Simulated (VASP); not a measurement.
The system is Mg2B3.

```
Mg B
1.0
     3.65656    0.00000    0.00000
    -1.82828    3.16667    0.00000
     0.00000    0.00000    4.47972
Mg B
2 3
Direct
  0.33333 0.66667 0.16000
  0.66667 0.33333 0.84000
  0.00000 0.00000 0.00000
  0.33333 0.66667 0.63300
  0.66667 0.33333 0.36700
```

The cell was generated, and may not be a known phase.

| Quantity | Value |
| --- | --- |
| Program | VASP 6.6.1 |
| Task | relaxation of cell and atoms |
| Functional | PBE |
| Potentials or basis | VASP PAW PBE potentials, release 64 (Mg, B) |
| Cutoff | 600 eV |
| k mesh | 6 × 6 × 4 |
| Occupations | gaussian, width 0.1 eV |
| Spin | no spin polarisation |

At the start: pressure 21.8 GPa; volume 10.37 Å³/atom.

Question: Where does the relaxation end?

Answer: Over 7 steps the energy falls by 135.8 meV/atom and the volume is 12.49 Å³/atom (+20.4 %); space group P-3m1 (No. 164, to 0.1 Å) before and after.

The path:
| step | energy change (eV) | largest force (eV/Å) | pressure (GPa) | volume (Å³) |
| --- | --- | --- | --- | --- |
| 1 | 0.0000 | 0.6875 | 21.84 | 51.87 |
| 2 | -0.6641 | 0.2004 | -0.96 | 63.21 |
| 3 | -0.6650 | 0.2116 | -0.31 | 62.69 |
| 4 | -0.6649 | 0.2066 | -0.60 | 62.92 |
| 5 | -0.6739 | 0.1540 | -0.38 | 62.75 |
| 6 | -0.6781 | 0.0920 | -0.07 | 62.53 |
| 7 | -0.6790 | 0.0092 | 0.05 | 62.45 |

Final structure:
```xyz
5
Lattice="3.8343 0.0000 0.0000 -1.9171 3.3206 0.0000 0.0000 0.0000 4.9046" Properties=species:S:1:pos:R:3 pbc="T T T"
Mg    0.0000    2.2137    0.8508
Mg    1.9171    1.1069    4.0538
B    -1.9171    3.3206    0.0000
B     0.0000    2.2137    3.1081
B     1.9171    1.1069    1.7965
```

Caveat: the volume moved by over 15 % at a fixed basis, so the end points are rough; an odd number of electrons without spin polarisation forces a metal; a magnetic or distorted state may lie lower.

Run time: the PBE cell relaxation behind this (5 atoms in its input) took 40 s of wall time on one MPI rank of AMD EPYC 9R45 (Zen 5). The command was `mpirun -np 1 vasp_std > vasp.out`. The host was shared with other jobs.
